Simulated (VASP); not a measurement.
Here is a VASP 6.6.1 calculation.

INCAR

```
PREC = Accurate
ENCUT = 600
EDIFF = 1E-6
ISMEAR = 0
SIGMA = 0.1
LREAL = False
LASPH = True
NELM = 60
ALGO = Normal
ISIF = 3
LWAVE = False
LCHARG = False
GGA = PE
IBRION = 2
NSW = 90
EDIFFG = -0.04
```

The input KPOINTS:

```
Automatic mesh
0
Gamma
  6 6 6
```

POSCAR

```
Cu3O2
1.0
    1.5571070119      0.8989961525      7.2179808514
   -1.5571070119      0.8989961525      7.2179808514
    0.0000000000     -1.7979923049      7.2179808514
Cu O
3 2
Direct
    0.0000000000      0.0000000000      0.0000000000
    0.2095000000      0.2095000000      0.2095000000
    0.7905000000      0.7905000000      0.7905000000
    0.4000000000      0.4000000000      0.4000000000
    0.6000000000      0.6000000000      0.6000000000
```

Potentials or basis: VASP PAW PBE potentials, release 64 (Cu, O).

Command:

```console
$ cat potpaw_PBE.64/Cu/POTCAR potpaw_PBE.64/O/POTCAR > POTCAR
$ mpirun -np 1 vasp_std > vasp.out
```

Predict the space group after relaxing (to 0.1 Å).

R-3m (No. 166).

Estimate the relaxed volume.

10.27 Å³/atom.

Forces in eV/Å, atoms in the order of the input:
```
Cu   0.000  0.000  0.000
Cu   0.000  0.000 -0.030
Cu   0.000  0.000  0.030
O    0.000  0.000  0.006
O    0.000  0.000 -0.006
```

Caveat: the k points lie up to 0.42 Å⁻¹ apart in the final cell, too coarse for converged energies and pressures of a metal; the volume moved by over 15 % at a fixed basis, so the end points are rough.

The PBE cell relaxation behind this (5 atoms in its input) took 25 min on one MPI rank of Intel Xeon 6975P-C (Granite Rapids). The host was shared with other jobs.
